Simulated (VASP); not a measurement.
Here is a VASP 6.6.1 calculation.

INCAR

```
ALGO = Normal ; DIPOL = 0.5 0.5 0.299
EDIFF = 1E-6 ; ENCUT = 520
GGA = PE ; IDIPOL = 3
ISIF = 2 ; ISMEAR = -1
LASPH = True ; LCHARG = False
LDIPOL = True ; LREAL = False
LWAVE = False ; NBANDS = 20
NELM = 100 ; PREC = Accurate
SIGMA = 0.02
```

KPOINTS

```
k-points
0
Gamma
  12 12 1
```

Contents of POSCAR:

```
SnSe2
1.0
    3.6817855874      0.0000000000      0.0000000000
   -1.8408927937      3.1885198499      0.0000000000
    0.0000000000      0.0000000000     30.0650267632
Sn Se
1 2
Direct
    0.0000000000      0.0000000000      0.2993511388
    0.3333333333      0.6666666667      0.3532881762
    0.6666666667      0.3333333333      0.2454141014
```

Potentials or basis: VASP PAW PBE potentials, release 64 (Sn_d, Se).

Run with:

```bash
$ cat potpaw_PBE.64/Sn_d/POTCAR potpaw_PBE.64/Se/POTCAR > POTCAR
$ mpirun -np 1 vasp_std > vasp.out
```

Estimate the largest force.

0.375 eV/Å.

Predict the band gap on the k mesh.

0.65 eV (least direct gap 1.14 eV).

Forces in eV/Å, atoms in the order of the input:
```
Sn   0.000  0.000  0.000
Se   0.000  0.000  0.375
Se   0.000  0.000 -0.375
```

Caveat: the cell differs from its parent crystal (strain -4.0%); spin-orbit coupling is left out, which moves the levels of the heavy elements.

The PBE single point behind this (3 atoms in its input) took 3.8 min on one MPI rank of Intel Xeon Platinum 8259CL (Skylake/Cascade Lake). The host was shared, so the time is rough.
